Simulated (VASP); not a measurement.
CdF2: single point with r2SCAN

The system is CdF2.

```
CELL_PARAMETERS angstrom
0.00000 2.69418 2.69418
2.69418 0.00000 2.69418
2.69418 2.69418 0.00000
ATOMIC_POSITIONS crystal
Cd 0.00000 0.00000 0.00000
F 0.25000 0.25000 0.25000
F 0.75000 0.75000 0.75000
```

```
Program                : VASP 6.6.1
Task                   : single point
Functional             : r2SCAN
Potentials or basis    : VASP PAW PBE potentials, release 64 (Cd, F)
Cutoff                 : 660 eV
k mesh                 : 6 × 6 × 6
Occupations            : methfessel-paxton, width 0.2 eV
Spin                   : no spin polarisation
Dipole correction      : no
Further INCAR settings : ALGO = Normal; EDIFF = 1e-06; NBANDS = 20
```

```
Pressure               : 0.7 GPa
Band gap on the k mesh : 3.78 eV (least direct gap 4.26 eV)
```

Levels at points of the mesh, in eV from the valence-band top:
| k point | band 9 | band 10 | band 11 | band 12 | band 13 | band 14 | band 15 | band 16 | band 17 | band 18 |
| --- | --- | --- | --- | --- | --- | --- | --- | --- | --- | --- |
| (0.00, 0.00, 0.00) | -0.97 | -0.97 | -0.48 | -0.48 | -0.48 | 3.78 | 13.64 | 13.64 | 13.64 | 17.95 |
| (0.50, 0.00, 0.00) | -2.26 | -1.83 | -1.83 | -0.38 | -0.38 | 8.01 | 9.72 | 15.62 | 15.62 | 18.99 |
| (0.50, 0.50, 0.00) | -2.95 | -2.95 | -0.49 | -0.07 | -0.07 | 8.90 | 10.57 | 12.21 | 15.33 | 15.33 |

Wall time 42 s on 1 thread of Intel Xeon 8259CL, with other jobs on the host, peak memory 0.19 GiB.

Caveat: the PAW data sets were made with another functional, which shifts forces and pressure a little. A k mesh can miss the band edges.
